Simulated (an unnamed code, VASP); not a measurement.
**One calculation of Be, two programs**

File INCAR:

```
PREC = Accurate ; ENCUT = 520
EDIFF = 1E-6 ; ISMEAR = -1
SIGMA = 0.1 ; LREAL = F
LASPH = T ; NELM = 60
ALGO = Normal ; ISIF = 2
LWAVE = F ; LCHARG = T
GGA = PS ; LELF = T
LVHAR = T ; NBANDS = 12
```

Contents of KPOINTS:

```
regular mesh
0
Gamma
  18 18 5
```

POSCAR

```
Be
1.0
    2.1856079860      0.0000000000      0.0000000000
   -1.0928039930      1.8927920386      0.0000000000
    0.0000000000      0.0000000000      6.9636656253
Be
4
Direct
    0.0000000000      0.0000000000      1.0000000000
    0.0000000000      0.0000000000      0.5000000000
    0.3333333333      0.6666666667      0.2500000000
    0.6666666667      0.3333333333      0.7500000000
```

Input for the unnamed code:

```yaml
crystal:
  lattice:
    - [2.185607986, 0.0, 0.0]
    - [-1.092803993, 1.8927920386, 0.0]
    - [0.0, 0.0, 6.9636656253]
  atoms:
    - { symbol: Be, position: [0.0, 0.0, 1.0] }
    - { symbol: Be, position: [0.0, 0.0, 0.5] }
    - { symbol: Be, position: [0.3333333333, 0.6666666667, 0.25] }
    - { symbol: Be, position: [0.6666666667, 0.3333333333, 0.75] }
hamiltonian:
  xc: pbesol
  pseudopotentials:
    kind: paw
    paw:
      Be: "pseudopotentials/Be.paw"
basis:
  ecutwfc: 420
  fft_grid_basis: typed
kpoints:
  mp_grid: { grid: [18, 18, 5], shift: [0, 0, 0] }
magnetization:
  spin_polarized: false
scf:
  occupations: { method: fermi_dirac, width: 0.1 }
  lower_state_search: "off"
output:
  stress: true
  write_density: true
  write_potential: true
  elf: true
  volumetric_format: npy
```

Alike in both runs: task single point; functional PBEsol; k mesh 18 × 18 × 5; occupations fermi-dirac, width 0.1 eV; no spin polarisation.

|  | VASP | unnamed code |
| --- | --- | --- |
| version | VASP 6.6.1 | unnamed code |
| potentials or method | VASP PAW PBE potentials, release 64 (Be) | plane waves (420 eV) with PAW, scalar-relativistic |
| plane-wave cutoff (eV) | 520 | 420 |
| valence electrons in the cell | 8 | 8 |

```tsv
	VASP	unnamed code	unnamed code less VASP
pressure (GPa)	12.3	11.8	-0.46
traceless stress, the component that is largest in VASP (GPa)	1.68	1.63	-0.045
```

VASP's potentials were made for PBE, not for PBEsol, and the unnamed code warns of the same on its side. The functional is the same, so the differences come from potentials, cutoffs and numerics.

How long it took:

- unnamed code: 1.3 s of wall time on 2 threads of an Intel Xeon Platinum 8259CL (Skylake/Cascade Lake).

Each run was timed once on a shared host, so it is rough. A run may also have computed things that aren't shown. The unnamed code was a development build.
